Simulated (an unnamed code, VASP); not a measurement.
# Ga in VASP and in the unnamed code

```
Ga
1.0
    -1.40400    1.40400    2.16213
     1.40400   -1.40400    2.16213
     1.40400    1.40400   -2.16213
Ga
1
Direct
  0.00000 0.00000 0.00000
```

Change from the starting cell: strain -0.0300 x Voigt [0, 0, 1, 0, 0, 0], atoms carried along.

Alike in both runs: task single point; functional PBEsol; k mesh 24 × 24 × 24; occupations gaussian, width 0.15 eV; no spin polarisation.

|  | VASP | unnamed code |
| --- | --- | --- |
| version | VASP 6.6.1 | unnamed code |
| potentials or method | VASP PAW PBE potentials, release 64 (Ga_d) | scalar-relativistic, plane waves, PAW |
| plane-wave cutoff (eV) | 520 | 420 |
| valence electrons in the cell | 13 | 13 |

The unnamed code gave:

* gap on the k mesh at the Fermi level (eV): none
* pressure (GPa): 2.5
* traceless stress, the component that is largest in VASP (GPa): -0.11

Task: Estimate VASP's values.

Result: gap on the k mesh at the Fermi level (eV): none; pressure (GPa): 2.6; traceless stress, the component that is largest in VASP (GPa): -0.12.

VASP's potentials were made for PBE, not for PBEsol. A gap of «none» marks a metal or a gap that the smearing closes. The functional is the same, so the differences come from potentials, cutoffs and numerics.

Run times:

- unnamed code: 8.8 s of wall time on 1 thread of an Arm Neoverse V2, started by `dft run input.yaml --threads 1 --pin off --max-ram 2560MiB --backend cpu --events-out ev --progress --plain --runs-dir out`.

Each run was timed once on a host shared with other jobs, which can slow it. A time includes anything else that the run computed. The unnamed code was a development build. These times show the scale of the cost.
